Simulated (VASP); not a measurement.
# C18Br in VASP: a series of runs

C18Br is run at these levels: r2SCAN; tasks: single point.

Program: VASP 6.6.1. These are calculated values, not measurements. Logs are shortened: lines on timing, memory, paths and dates and some standing lists are left out, and cuts for length are marked.

## 1. The cell of the first run

The cell holds a slab with vacuum, 19 atoms: a = 7.398 Å, b = 7.398 Å, c = 11.000 Å, α = 90.00°, β = 90.00°, γ = 120.00°.

## 2. Single point, r2SCAN, collinear spin, zero start

Input file POSCAR:

```
C18Br
1.0
    7.3980000000      0.0000000000      0.0000000000
   -3.6990000000      6.4068560000      0.0000000000
    0.0000000000      0.0000000000     11.0000000000
C Br
18 1
Direct
    0.0024336759      0.0009652160      0.0855167273
    0.2247351684      0.1124251895      0.0858995455
    0.0023406910      0.3342358561      0.0862872727
    0.2245816622      0.4455672174      0.0854391818
    0.0024433639      0.6678353626      0.0877327273
    0.2246140581      0.7788904573      0.0856762727
    0.3355823535      0.0009630309      0.0855110000
    0.5580544705      0.1122722284      0.0856790909
    0.3356109812      0.3341765446      0.0854469091
    0.5580237934      0.4455679978      0.0854572727
    0.3356687548      0.6676173150      0.0853790000
    0.5579868500      0.7789296341      0.0854874545
    0.6688710811      0.0006845791      0.0859556364
    0.8912713934      0.1122819055      0.0856797273
    0.6689429950      0.3342355439      0.0862640909
    0.8912523118      0.4454702900      0.0890440909
    0.6690037102      0.6676173150      0.0854136364
    0.8913251544      0.7788898330      0.0856876364
    0.9331788953      0.5275035056      0.3560792727
```

Input file INCAR.step1:

```
PREC = Accurate
ENCUT = 520
ISMEAR = 0
SIGMA = 0.02
LREAL = Auto
LASPH = True
NELM = 150
ISPIN = 2
MAGMOM = 0 0 0 0 0 0 0 0 0 0 0 0 0 0 0 0 0 0 0
NBANDS = 58
GGA = PE
ALGO = Normal
EDIFF = 1E-4
LWAVE = True
LCHARG = False
```

Input file INCAR.step2:

```
PREC = Accurate
ENCUT = 520
EDIFF = 1E-6
ISMEAR = 0
SIGMA = 0.02
LREAL = Auto
LASPH = True
NELM = 150
ALGO = Normal
ISIF = 2
LWAVE = False
LCHARG = True
ISPIN = 2
MAGMOM = 0 0 0 0 0 0 0 0 0 0 0 0 0 0 0 0 0 0 0
LORBIT = 11
METAGGA = R2SCAN
LMIXTAU = True
LELF = True
LVHAR = True
NBANDS = 58
ISTART = 1
```

Input file KPOINTS:

```
Automatic mesh
0
Gamma
  2 2 1
```

Potentials or basis: VASP PAW PBE potentials, release 64 (C, Br).

Command:

```console
$ cat potpaw_PBE.64/C/POTCAR potpaw_PBE.64/Br/POTCAR > POTCAR
$ cp INCAR.step1 INCAR
$ mpirun -np 1 vasp_std > vasp.out
$ cp INCAR.step2 INCAR
$ mpirun -np 1 vasp_std > vasp.out
```

OUTCAR:

```text
PREC = Accurate
   ENCUT = 520
   EDIFF = 1E-6
   ISMEAR = 0
   LREAL = Auto
   LASPH = True
   NELM = 150
   ISIF = 2
   ISPIN = 2
   LORBIT = 11
   METAGGA = R2SCAN
   ISTART = 1

 ion  position               nearest neighbor table
   1  0.002  0.001  0.086-  18 1.42   2 1.42  14 1.43
   2  0.225  0.112  0.086-   9 1.42   1 1.42   7 1.42
   3  0.002  0.334  0.086-  14 1.42   4 1.42  16 1.42
   4  0.225  0.446  0.085-  11 1.42   3 1.42   9 1.43
   5  0.002  0.668  0.088-   6 1.42  18 1.42  16 1.42
   6  0.225  0.779  0.086-   7 1.42   5 1.42  11 1.42
[... 10 lines left out ...]
  17  0.669  0.668  0.085-  10 1.42  18 1.42  12 1.42
  18  0.891  0.779  0.086-   1 1.42   5 1.42  17 1.42
  19  0.933  0.528  0.356-

  LATTYP: Found a hexagonal cell.
 ALAT       =     7.3980000000
 C/A-ratio  =     1.4868883482

  Lattice vectors:

 A1 = (   7.3980000000,   0.0000000000,   0.0000000000)
 A2 = (  -3.6990000000,   6.4068560000,   0.0000000000)
 A3 = (   0.0000000000,   0.0000000000,  11.0000000000)

Analysis of symmetry for initial positions (statically):
=====================================================================
 Subroutine PRICEL returns:
 Original cell was already a primitive cell.

 Routine SETGRP: Setting up the symmetry group for a
 hexagonal supercell.

 Subroutine GETGRP returns: Found  1 space group operations
 (whereof  1 operations were pure point group operations)
 out of a pool of 24 trial point group operations.

The static configuration has the point symmetry C_1 .

Analysis of symmetry for dynamics (positions and initial velocities):
=====================================================================
 Subroutine PRICEL returns:
 Original cell was already a primitive cell.

 Routine SETGRP: Setting up the symmetry group for a
 hexagonal supercell.

 Subroutine GETGRP returns: Found  1 space group operations
 (whereof  1 operations were pure point group operations)
 out of a pool of 24 trial point group operations.

The dynamic configuration has the point symmetry C_1 .

Analysis of structural, dynamic, and magnetic symmetry:
=====================================================================
 Subroutine PRICEL returns:
 Original cell was already a primitive cell.

 Routine SETGRP: Setting up the symmetry group for a
 hexagonal supercell.

 Subroutine GETGRP returns: Found  1 space group operations
 (whereof  1 operations were pure point group operations)
 out of a pool of 24 trial point group operations.

The overall configuration has the point symmetry C_1 .

 Subroutine INISYM returns: Found  1 space group operations
 (whereof  1 operations are pure point group operations),
 and found     1 'primitive' translations

----------------------------------------------------------------------------------------

                                     Primitive cell

  volume of cell :     521.3771

  direct lattice vectors                    reciprocal lattice vectors
     7.398000000  0.000000000  0.000000000     0.135171668  0.078041398  0.000000000
    -3.699000000  6.406856000  0.000000000     0.000000000  0.156082796  0.000000000
     0.000000000  0.000000000 11.000000000     0.000000000  0.000000000  0.090909091

  length of vectors
     7.398000000  7.398000054 11.000000000     0.156082797  0.156082796  0.090909091

  position of ions in fractional coordinates (direct lattice)
     0.002433676  0.000965216  0.085516727
     0.224735168  0.112425190  0.085899545
     0.002340691  0.334235856  0.086287273
     0.224581662  0.445567217  0.085439182
     0.002443364  0.667835363  0.087732727
     0.224614058  0.778890457  0.085676273
[... 11 lines left out ...]
     0.891325154  0.778889833  0.085687636
     0.933178895  0.527503506  0.356079273

  ion indices of the primitive-cell ions
   primitive index   ion index
                 1           1
                 2           2
                 3           3
                 4           4
[... 48 lines left out ...]
   k-points           NKPTS =      4   k-points in BZ     NKDIM =      4   number of bands    NBANDS=     58
   number of dos      NEDOS =    301   number of ions     NIONS =     19
   total plane-waves  NPLWV = 263424
   dimension x,y,z NGX =    56 NGY =   56 NGZ =   84
   dimension x,y,z NGXF=   112 NGYF=  112 NGZF=  168
   ions per type =              18   1
   NGX,Y,Z   is equivalent  to a cutoff of  12.58, 12.58, 12.70 a.u.
   NGXF,Y,Z  is equivalent  to a cutoff of  25.17, 25.17, 25.39 a.u.
 SYSTEM =  unknown system
   PREC   = accura    normal or accurate (medium, high low for compatibility)
   ISTART =      1    job   : 0-new  1-cont  2-samecut
   ICHARG =      0    charge: 1-file 2-atom 10-const
   ISPIN  =      2    spin polarized calculation?
   LNONCOLLINEAR =      F non collinear calculations
   LSORBIT =      F    spin-orbit coupling
   LASPH  =      T    aspherical Exc in radial PAW
   ENCUT  =  520.0 eV  38.22 Ry    6.18 a.u.  13.76 13.76 20.45*2*pi/ulx,y,z
[... 23 lines left out ...]
  Fermi-wavevector in a.u.,A,eV,Ry     =   0.872770  1.649296 10.363934  0.761728
  Thomas-Fermi vector in A             =   1.992066
   LORBIT       =     11    0 simple, 1 ext, 2 COOP (PROOUT), +10 PAW based schemes
   METAGGA = R2SCAN    functional components
   LHFCALC =     F    Hartree Fock is set to
   AEXX    =    0.0000 exact exchange contribution
   IVDW    =     0    specifies the selected vdW correction
   LEPSILON=     F    determine dielectric tensor
   LRPA    =     F    only Hartree local field effects (RPA)
 spin polarized calculation
 Gauss-broadening in eV      SIGMA  =   0.02
  energy-cutoff  :      520.00
  volume of cell :      521.38
 maximum number of plane-waves:     14099
 NGX is ok and might be reduce to    56

 number of electron      79.0000002 magnetization      -0.0000000

 number of electron      79.0000002 magnetization       0.0000000

 Free energy of the ion-electron system (eV)
  ---------------------------------------------------
  ext. energy  EPLUGINS =         0.00000000
  ---------------------------------------------------
  free energy    TOTEN  =      -190.83966491 eV

  energy without entropy =     -190.83966343  energy(sigma->0) =     -190.83966417

 E-fermi :  -2.3866     XC(G=0):  -4.6701

 val. band max:       -2.4462961629   @ k =   0.5000  -0.0000   0.0000
 cond. band min:      -2.3291645634   @ k =   0.0000   0.0000   0.0000
 fundamental gap:      0.1171315995
 Fermi energy:        -2.3866432886

 spin component 1

 k-point     1 :       0.0000    0.0000    0.0000
  band No.  band energies     occupation
      1     -23.1624      1.00000
      2     -20.4618      1.00000
      3     -20.4480      1.00000
      4     -20.4398      1.00000
      5     -20.4362      1.00000
      6     -20.4361      1.00000
[... 205 lines left out ...]
     50       4.5613      0.00000
     51       4.7983      0.00000
 Fermi energy:        -2.3866432886

 spin component 2

 k-point     1 :       0.0000    0.0000    0.0000
  band No.  band energies     occupation
      1     -23.1624      1.00000
      2     -20.4618      1.00000
      3     -20.4480      1.00000
      4     -20.4398      1.00000
      5     -20.4362      1.00000
      6     -20.4361      1.00000
[... 205 lines left out ...]
     50       4.5612      0.00000
     51       4.7983      0.00000
 [bands above 51 left out]

------------------------ aborting loop because EDIFF is reached ----------------------------------------

  FORCE on cell =-STRESS in cart. coord.  units (eV):
  Direction    XX          YY          ZZ          XY          YZ          ZX
  --------------------------------------------------------------------------------------
  -------------------------------------------------------------------------------------
  Total       -5.1962746     -6.2124617     -0.4058820      0.0178394     -0.0575348     -0.0001204
  in kB      -15.9680067    -19.0907210     -1.2472640      0.0548200     -0.1768029     -0.0003700
  external PRESSURE =     -12.1019972 kB  Pullay stress =       0.0000000 kB

 VOLUME and BASIS-vectors are now :
 -----------------------------------------------------------------------------
  energy-cutoff  :      520.00
  volume of cell :      521.38
      direct lattice vectors                 reciprocal lattice vectors
     7.398000000  0.000000000  0.000000000     0.135171668  0.078041398  0.000000000
    -3.699000000  6.406856000  0.000000000     0.000000000  0.156082796  0.000000000
     0.000000000  0.000000000 11.000000000     0.000000000  0.000000000  0.090909091

 POSITION                                       TOTAL-FORCE (eV/Angst)
 -----------------------------------------------------------------------------------
      0.01443      0.00618      0.94068        -0.001036     -0.000933     -0.003767
      1.24673      0.72029      0.94490         0.003062     -0.006674     -0.000022
     -1.21902      2.14140      0.94916        -0.007303      0.004557     -0.003850
      0.01330      2.85469      0.93983         0.004874      0.006739      0.001458
     -2.45225      4.27872      0.96506         0.001186     -0.000644      0.000677
     -1.21942      4.99024      0.94244         0.008968     -0.001934      0.001972
[... 11 lines left out ...]
      3.71291      4.99023      0.94256         0.000179     -0.000856     -0.002073
      4.95242      3.37964      3.91687        -0.001200     -0.015114      0.001100
 -----------------------------------------------------------------------------------
    total drift:                                0.004093     -0.003839      0.026283

  FREE ENERGIE OF THE ION-ELECTRON SYSTEM (eV)
  ---------------------------------------------------
  free  energy   TOTEN  =      -190.8396649131 eV

  energy  without entropy=     -190.8396634273  energy(sigma->0) =     -190.83966417

 total charge

# of ion       s       p       d       tot
------------------------------------------
    1        0.877   1.767   0.000   2.644
    2        0.875   1.776   0.000   2.652
    3        0.877   1.767   0.000   2.644
    4        0.877   1.767   0.000   2.644
    5        0.878   1.761   0.000   2.639
    6        0.877   1.767   0.000   2.644
[... 11 lines left out ...]
   18        0.877   1.767   0.000   2.644
   19        1.608   3.233   0.002   4.843
--------------------------------------------------
tot         17.390  35.051   0.002  52.443

 magnetization (x)

# of ion       s       p       d       tot
------------------------------------------
    1        0.000   0.000   0.000   0.000
    2       -0.000  -0.000   0.000  -0.000
    3        0.000   0.000   0.000   0.000
    4       -0.000  -0.000   0.000  -0.000
    5        0.000   0.000   0.000   0.000
    6       -0.000  -0.000   0.000  -0.000
[... 11 lines left out ...]
   18       -0.000  -0.000   0.000  -0.000
   19       -0.000  -0.000   0.000  -0.000
--------------------------------------------------
tot          0.000  -0.000   0.000  -0.000
```

It took 22 min on 1 thread of AMD EPYC 9R45 (Zen 5), shared host; peak memory 0.92 GiB.

What came out:

```yaml
Free_energy: -190.8397 eV
Largest_force: 0.018 eV/Å
Net_moment: 0.00 μB per cell
Valence_electrons_inside_the_program's_atomic_spheres: C 2.64, 2.65, 2.63 (each value once); Br 4.84
```

Forces in eV/Å, atoms in the order of the input:
```
C   -0.001 -0.001 -0.004
C    0.003 -0.007  0.000
C   -0.007  0.005 -0.004
C    0.005  0.007  0.001
C    0.001 -0.001  0.001
C    0.009 -0.002  0.002
C   -0.004  0.000  0.000
C    0.007 -0.004 -0.002
C   -0.002  0.006  0.000
C    0.001  0.001 -0.002
C    0.005  0.004  0.004
C    0.004 -0.004  0.001
C   -0.004  0.003  0.003
C   -0.003 -0.002 -0.001
C    0.001  0.005  0.003
C    0.003 -0.003 -0.004
C   -0.016  0.007  0.003
C    0.000 -0.001 -0.002
Br  -0.001 -0.015  0.001
```

Levels at points of the mesh, in eV from the Fermi level:
Spin up:
| k point | band 37 | band 38 | band 39 | band 40 | band 41 | band 42 | band 43 | band 44 |
| --- | --- | --- | --- | --- | --- | --- | --- | --- |
| (0.00, 0.00, 0.00) | -0.32 | -0.20 | 0.06 | 0.09 | 0.21 | 0.35 | 4.54 | 5.29 |
| (0.50, 0.00, 0.00) | -2.47 | -0.21 | -0.19 | -0.06 | 1.93 | 2.74 | 2.76 | 2.78 |
| (0.00, 0.50, 0.00) | -2.45 | -0.20 | -0.18 | -0.09 | 1.92 | 2.74 | 2.78 | 2.78 |
| (0.50, 0.50, 0.00) | -2.47 | -0.21 | -0.19 | -0.06 | 1.93 | 2.74 | 2.76 | 2.78 |
Spin down:
```
           k point  band 36  band 37  band 38  band 39  band 40  band 41  band 42  band 43  band 44  band 45
(0.00, 0.00, 0.00)    -0.37    -0.32    -0.20     0.06     0.09     0.21     0.35     4.54     5.29     5.31
(0.50, 0.00, 0.00)    -2.74    -2.47    -0.21    -0.19    -0.06     1.93     2.74     2.76     2.78     2.79
(0.00, 0.50, 0.00)    -2.74    -2.45    -0.20    -0.18    -0.09     1.92     2.74     2.78     2.78     2.78
(0.50, 0.50, 0.00)    -2.74    -2.47    -0.21    -0.19    -0.06     1.93     2.74     2.76     2.78     2.79
```

Caveat: the k points lie up to 0.49 Å⁻¹ apart; there is no dipole correction, which matters where the two faces differ; no moment was typed at the start, so none could form; the PAW data sets were made with another functional, which shifts forces and pressure a little.

## 3. Single point, r2SCAN, collinear spin, zero start

Input file POSCAR:

```
C18Br
1.0
    7.3980000000      0.0000000000      0.0000000000
   -3.6990000000      6.4068560000      0.0000000000
    0.0000000000      0.0000000000     11.0000000000
C Br
18 1
Direct
    0.0002357965     -0.0004218918      0.0856870909
    0.2226497995      0.1111528026      0.0859361818
    0.0002035663      0.3330040507      0.0855889091
    0.2225202764      0.4442119504      0.0854596364
    0.0002609115      0.6663688087      0.0893832727
    0.2226365719      0.7776324300      0.0864176364
    0.3334926226     -0.0004218918      0.0856721818
    0.5559335030      0.1108548405      0.0854665455
    0.3335347659      0.3329419297      0.0855572727
    0.5558262938      0.4442097653      0.0854842727
    0.3334872347      0.6663099654      0.0854856364
    0.5559202723      0.7776915854      0.0854533636
    0.6668136107     -0.0005284963      0.0858669091
    0.8890906509      0.1108701366      0.0854729091
    0.6669379596      0.3330051432      0.0855809091
    0.8890672355      0.4440079502      0.0873671818
    0.6669730177      0.6663015370      0.0855207273
    0.8891488123      0.7776244698      0.0864317273
    0.9711884855      0.6068692663      0.3558042727
```

Input file INCAR.step1:

```
ALGO     = Normal         # electronic algorithm
EDIFF    = 1E-4           # SCF threshold, eV
ENCUT    = 520            # plane-wave cutoff, eV
GGA      = PE             # functional
ISMEAR   = 0              # smearing method
ISPIN    = 2              # spin polarisation
LASPH    = T              # aspherical terms in the spheres
LCHARG   = F              # write CHGCAR
LREAL    = Auto         
LWAVE    = T              # write WAVECAR
MAGMOM   = 0 0 0 0 0 0 0 0 0 0 0 0 0 0 0 0 0 0 0 # initial moments
NBANDS   = 58             # bands
NELM     = 150            # most SCF steps
PREC     = Accurate       # precision mode
SIGMA    = 0.02           # smearing width, eV
```

Input file INCAR.step2:

```
ALGO     = Normal         # electronic algorithm
EDIFF    = 1E-7           # SCF threshold, eV
ENCUT    = 520            # plane-wave cutoff, eV
ISIF     = 2              # what is computed and relaxed
ISMEAR   = 0              # smearing method
ISPIN    = 2              # spin polarisation
ISTART   = 1            
LASPH    = T              # aspherical terms in the spheres
LCHARG   = F              # write CHGCAR
LMIXTAU  = T            
LORBIT   = 11             # projections on sites
LREAL    = Auto         
LWAVE    = F              # write WAVECAR
MAGMOM   = 0 0 0 0 0 0 0 0 0 0 0 0 0 0 0 0 0 0 0 # initial moments
METAGGA  = R2SCAN         # meta-GGA
NBANDS   = 58             # bands
NELM     = 150            # most SCF steps
PREC     = Accurate       # precision mode
SIGMA    = 0.02           # smearing width, eV
```

Input file KPOINTS:

```
k-points
0
Gamma
  2 2 1
```

Potentials or basis: VASP PAW PBE potentials, release 64 (C, Br).

Command:

```console
$ cat potpaw_PBE.64/C/POTCAR potpaw_PBE.64/Br/POTCAR > POTCAR
$ cp INCAR.step1 INCAR
$ mpirun -np 1 vasp_std > vasp.out
$ cp INCAR.step2 INCAR
$ mpirun -np 1 vasp_std > vasp.out
```

Wall time 23 min (1 thread of AMD EPYC 9R45 (Zen 5), shared host); peak memory 0.92 GiB.

Results (log left out):

```
Free energy                                           : -190.8427 eV
Largest force                                         : 0.024 eV/Å
Net moment                                            : 0.00 μB per cell
Valence electrons inside the program's atomic spheres : C 2.64, 2.65, 2.63 (each value once); Br 4.84
```

Forces in eV/Å, atoms in the order of the input:
```
C    0.002  0.012 -0.004
C   -0.003 -0.017 -0.001
C    0.006  0.009 -0.004
C    0.000 -0.001  0.005
C    0.002  0.003  0.003
C    0.005 -0.017 -0.001
C   -0.004  0.010  0.000
C    0.001 -0.010 -0.001
C   -0.003  0.010 -0.001
C   -0.002 -0.013 -0.001
C    0.003  0.009  0.001
C   -0.005 -0.020  0.005
C    0.005  0.010  0.000
C   -0.001 -0.017  0.000
C   -0.003  0.006 -0.001
C    0.007 -0.006  0.000
C   -0.007  0.017 -0.002
C   -0.002 -0.010 -0.002
Br  -0.002  0.023  0.005
```

Levels at points of the mesh, in eV from the Fermi level:
Spin up:
```csv
k point,band 36,band 37,band 38,band 39,band 40,band 41,band 42,band 43,band 44,band 45
"(0.00, 0.00, 0.00)",-0.38,-0.31,-0.22,0.06,0.10,0.20,0.37,4.55,5.29,5.31
"(0.50, 0.00, 0.00)",-2.74,-2.47,-0.22,-0.20,-0.06,1.93,2.74,2.77,2.79,2.80
"(0.00, 0.50, 0.00)",-2.73,-2.45,-0.21,-0.19,-0.08,1.92,2.74,2.78,2.79,2.79
"(0.50, 0.50, 0.00)",-2.74,-2.47,-0.22,-0.20,-0.06,1.93,2.74,2.77,2.79,2.80
```
Spin down:
```tsv
k point	band 37	band 38	band 39	band 40	band 41	band 42	band 43	band 44
(0.00, 0.00, 0.00)	-0.31	-0.22	0.06	0.10	0.20	0.37	4.55	5.29
(0.50, 0.00, 0.00)	-2.47	-0.22	-0.20	-0.06	1.93	2.74	2.77	2.79
(0.00, 0.50, 0.00)	-2.45	-0.21	-0.19	-0.08	1.92	2.74	2.78	2.79
(0.50, 0.50, 0.00)	-2.47	-0.22	-0.20	-0.06	1.93	2.74	2.77	2.79
```

Caveat: the k points lie up to 0.49 Å⁻¹ apart; there is no dipole correction, which matters where the two faces differ; no moment was typed at the start, so none could form; the PAW data sets were made with another functional, which shifts forces and pressure a little.
